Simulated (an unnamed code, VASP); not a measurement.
## One calculation of PbO, two programs

```
CELL_PARAMETERS angstrom
-0.02311 2.58341 2.58341
2.58341 -0.02311 2.58341
2.58341 2.58341 -0.02311
ATOMIC_POSITIONS crystal
Pb 0.00000 0.00000 0.00000
O 0.50000 0.50000 0.50000
```

Change from the starting cell: shear_111 strain -1.3%.

Alike in both runs: task single point; functional HSE06; k mesh 6 × 6 × 6; occupations fermi-dirac, width 0.02 eV; no spin polarisation.

|  | VASP | unnamed code |
| --- | --- | --- |
| version | VASP 6.6.1 | unnamed code |
| potentials or method | VASP PAW PBE potentials, release 64 (Pb_d, O) | plane waves, PAW |
| plane-wave cutoff (eV) | 520 | 420 |
| valence electrons in the cell | 20 | 20 |

```csv
,VASP,unnamed code,unnamed code less VASP
pressure (GPa),1.0,1.0,-0.02
"traceless stress, the component that is largest in VASP (GPa)",0.28,0.28,-0.001
```

The functional is the same, so the differences come from potentials, cutoffs and numerics. The unnamed code's warnings: stress exchange threshold loose, stress scf threshold loose.

Neither program's run includes spin-orbit coupling.

Cost of the runs:

- unnamed code: 67 s of wall time on 4 threads (processor not recorded), started by `dft run input.yaml --threads 4 --pin off --max-ram 3686MiB --backend cpu --events-out ev --progress --plain --runs-dir out`.

Each time is that of a single run on a host shared with other jobs, which can slow it. A run may also have computed things that aren't shown. The unnamed code was a development build. These times show the scale of the cost.
